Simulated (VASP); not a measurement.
A run of VASP 6.6.1:

The input INCAR:

```
SYSTEM = Y3P4
PREC = Accurate ; ENCUT = 500
EDIFF = 1E-6 ; ISMEAR = -1
SIGMA = 0.1 ; LREAL = .False.
LASPH = .True. ; NELM = 120
ALGO = Normal ; ISIF = 2
LWAVE = .False. ; LCHARG = .False.
GGA = PE ; NBANDS = 66
GGA_COMPAT = .False.
```

The input KPOINTS:

```
regular mesh
0
Gamma
  3 4 2
  0 0 0
```

File POSCAR:

```
Y3P4
1.0
   -6.9155370000     -0.0129380000      2.8750420000
   -0.0091260000     -0.0272460000      5.7277380000
   -0.0053960000      8.3547600000      2.8233070000
Y P
6 8
Direct
    0.4839050000      0.1594180000      0.1682310000
    0.4946570000      0.8386360000      0.8485190000
    0.9854900000      0.9239550000      0.6664620000
    0.0188630000      0.5646670000      0.3365910000
    0.0118710000      0.2266240000      0.9994940000
    0.5001730000      0.5058430000      0.4965920000
    0.8407360000      0.8245640000      0.9993740000
    0.1707640000      0.6654260000      0.0132600000
    0.6480940000      0.9172220000      0.4904710000
    0.3152830000      0.0816110000      0.5015600000
    0.3242440000      0.4341630000      0.8617270000
    0.6810600000      0.5790520000      0.1546610000
    0.1756810000      0.9809790000      0.3590320000
    0.7973300000      0.5500950000      0.6446040000
```

Potentials or basis: VASP PAW PBE potentials, release 64 (Y_sv, P).

Command:

```bash
$ cat potpaw_PBE.64/Y_sv/POTCAR potpaw_PBE.64/P/POTCAR > POTCAR
$ mpirun -np 1 vasp_std > vasp.out
```

Hardware: 1 thread of Intel Xeon 8259CL (shared host).

**Question.** How long does it take, and how much memory?

**Answer.** Run time: 16 min on 1 thread of Intel Xeon 8259CL, on a shared host, peak memory 0.5 GiB. Counts: scf iterations 14, k points 14.
